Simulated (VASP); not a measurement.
Runs of VASP 6.6.1 on V. The structure is that of space group Im-3m (No. 229), or close to it. The cells are those of the table. 

```tsv
cell	gap on the mesh (eV)	pressure (GPa)
a = 2.549 Å, angles 109.5°, 1 atom	none	(b)
a = 2.651 Å, angles 109.5°, 1 atom	none	-12.2
a = 2.513 Å, angles 109.5°, 1 atom	none	19.8
a = 2.618 Å, angles 109.5°, 1 atom	none	(a)
a = 2.683 Å, angles 109.5°, 1 atom	none	-17.1
a = 2.476 Å, angles 109.5°, 1 atom	none	32.4
a = 2.584 Å, angles 109.5°, 1 atom	none	0.8
```

Alike in all rows: task single point; level r2SCAN; potentials or basis VASP PAW PBE potentials, release 64 (V_sv); no spin polarisation; k mesh 24 × 24 × 24; cutoff (eV) 520; smearing fermi-dirac 0.1 eV.

Problem. Estimate the missing entries.

Solution. (a) -6.4; (b) 9.4.

Caveats: the PAW data sets were made with another functional, which shifts forces and pressure a little; the cell stands under pressure (at least some runs); the cell stands under tension (at least some runs).

A gap of «none» marks levels without a gap at the run's occupations.

Run times: 7 timed runs behind this (r2SCAN single point) took 2.5 to 3.7 min of wall time each (median 2.8 min), on one MPI rank of Intel Xeon 8481C. Launch command: `mpirun -np 1 vasp_std > vasp.out`. The hosts were shared with other jobs, which can slow a run.
